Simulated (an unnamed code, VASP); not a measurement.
Ca2ScGaC6N6: VASP beside the unnamed code

```
Ca Sc Ga C N
1.0
     0.00000    5.49421    5.49421
     5.49421    0.00000    5.49421
     5.49421    5.49421    0.00000
Ca Sc Ga C N
2 1 1 6 6
Direct
  0.25000 0.25000 0.25000
  0.75000 0.75000 0.75000
  0.50000 0.50000 0.50000
  0.00000 0.00000 0.00000
  0.80550 0.19450 0.19450
  0.19450 0.80550 0.19450
  0.19450 0.19450 0.80550
  0.19450 0.80550 0.80550
  0.80550 0.19450 0.80550
  0.80550 0.80550 0.19450
  0.69803 0.30197 0.30197
  0.30197 0.69803 0.30197
  0.30197 0.30197 0.69803
  0.30197 0.69803 0.69803
  0.69803 0.30197 0.69803
  0.69803 0.69803 0.30197
```

Alike in both runs: functional PBE; k mesh 6 × 6 × 6; occupations gaussian, width 0.1 eV; no spin polarisation.

The unnamed code relaxed the structure, and its values are those at the end. VASP's run is a single point on that final structure, the one shown.

|  | VASP | unnamed code |
| --- | --- | --- |
| version | VASP 6.6.1 | unnamed code |
| potentials or method | VASP PAW PBE potentials, release 64 (Ca_sv, Sc_sv, Ga_d, C, N) | scalar-relativistic, plane waves, PAW |
| plane-wave cutoff (eV) | 520 | 420 |
| valence electrons in the cell | 98 | 98 |

```csv
,VASP,unnamed code,unnamed code less VASP
gap on the k mesh at the Fermi level (eV),none,none,-
pressure (GPa),0.4,0.0,-0.38
rms of the force components (eV/Å),0.167,0.001,-0.1662
```

A gap of «none» marks a metal or a gap that the smearing closes. One of these differences is far larger than is usual between the two programs; its cause wasn't traced.

Noted on VASP's run: the standard files for N, O and F lose accuracy on very short bonds.

Run times:

- unnamed code: 54 s of wall time on 1 thread of an Intel Xeon Platinum 8559C (Emerald Rapids), started by `dft run input.yaml --threads 1 --pin off --max-ram 2560MiB --backend cpu --events-out ev --progress --plain --runs-dir out`.

Each time is that of a single run on a host shared with other jobs, which can slow it. The unnamed code's time covers its whole relaxation, of 4 steps. The unnamed code was a development build.
